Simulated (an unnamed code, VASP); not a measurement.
**One calculation of BH6N, two programs**

```
B N H
1.0
    10.20000    0.00000    0.00000
     0.00000   10.50000    0.00000
     0.00000    0.00000   10.80000
B N H
1 1 6
Direct
  0.54415 0.45711 0.54170
  0.45103 0.54757 0.45375
  0.60915 0.53107 0.60308
  0.60915 0.39396 0.46979
  0.46802 0.39398 0.60308
  0.50611 0.60515 0.39778
  0.39176 0.49405 0.39778
  0.39176 0.60513 0.50578
```

Alike in both runs: functional PBE; k mesh 1 × 1 × 1; occupations gaussian, width 0.05 eV; no spin polarisation.

The unnamed code relaxed the structure, and its values are those at the end. VASP's run is a single point on that final structure, the one shown.

|  | VASP | unnamed code |
| --- | --- | --- |
| version | VASP 6.6.1 | unnamed code |
| potentials or method | VASP PAW PBE potentials, release 64 (B, N, H) | scalar-relativistic, plane waves, PAW |
| plane-wave cutoff (eV) | 520 | 420 |
| valence electrons in the cell | 14 | 14 |

The unnamed code gave:

| Item | Value |
| --- | --- |
| gap on the k mesh at the Fermi level (eV) | 5.07 |
| rms of the force components (eV/Å) | 0.013 |

Which values does VASP return?

gap on the k mesh at the Fermi level (eV): 5.08; rms of the force components (eV/Å): 0.019.

The functional is the same, so the differences come from potentials, cutoffs and numerics. The unnamed code's warnings: xc potential rough in thin density.

Run times:

|  | unnamed code | VASP |
| --- | --- | --- |
| wall time | 5 s | not given |
| run on | 4 threads | 1 core |
| processor | Arm Neoverse V1 | Intel Xeon 8259CL |
| launch command | `dft run input.yaml --threads 4 --pin off --max-ram 11264MiB --backend cpu --events-out ev --progress --plain --runs-dir out` | `mpirun -np 1 vasp_gam > vasp.out` |

Each run was timed once on a host shared with other jobs, which can slow it. The unnamed code's time covers its whole relaxation, of 4 steps. The unnamed code was a development build. These times show the scale of the cost.
